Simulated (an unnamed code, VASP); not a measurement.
**Mg: VASP beside the unnamed code**

```
Mg
1.0
     3.09375    0.00000    0.00000
    -1.54688    2.67927    0.00000
     0.00000    0.00000    3.09282
Mg
1
Cartesian
  0.0000 0.0000 1.5464
```

Alike in both runs: task single point; functional PBE; k mesh 12 × 12 × 12; no spin polarisation.

|  | VASP | unnamed code |
| --- | --- | --- |
| version | VASP 6.6.1 | unnamed code |
| potentials or method | VASP PAW PBE potentials, release 64 (Mg) | scalar-relativistic, plane waves |
| plane-wave cutoff (eV) | 600 | 1143 |
| occupations | methfessel-paxton of order 1, width 0.1 eV | cold, width 0.001 eV |
| valence electrons in the cell | 2 | 10 |

The unnamed code gave:

- gap on the k mesh at the Fermi level (eV): none
- pressure (GPa): 0.1
- traceless stress, the component that is largest in VASP (GPa): 0.29

Estimate VASP's values.

gap on the k mesh at the Fermi level (eV): none; pressure (GPa): -0.1; traceless stress, the component that is largest in VASP (GPa): 0.13.

A gap of «none» marks a metal or a gap that the smearing closes. VASP's potentials hold 2 valence electrons a cell and the unnamed code's 10, so a difference there can come from the potentials and not from the codes.

Time and hardware:

|  | VASP | unnamed code |
| --- | --- | --- |
| wall time | not given | 1.6 s |
| run on | 1 core | 2 threads |
| processor | Intel Xeon 8259CL | Intel Xeon Platinum 8488C (Sapphire Rapids) |
| launch command | `mpirun -np 1 vasp_std > vasp.out` | `dft run input.yaml --threads 2 --pin off --max-ram 5120MiB --backend cpu --events-out ev --progress --plain --runs-dir out` |

Each time is that of a single run on a shared host, so it is rough. A run may also have computed things that aren't shown. The unnamed code was a development build. These times show the scale of the cost.
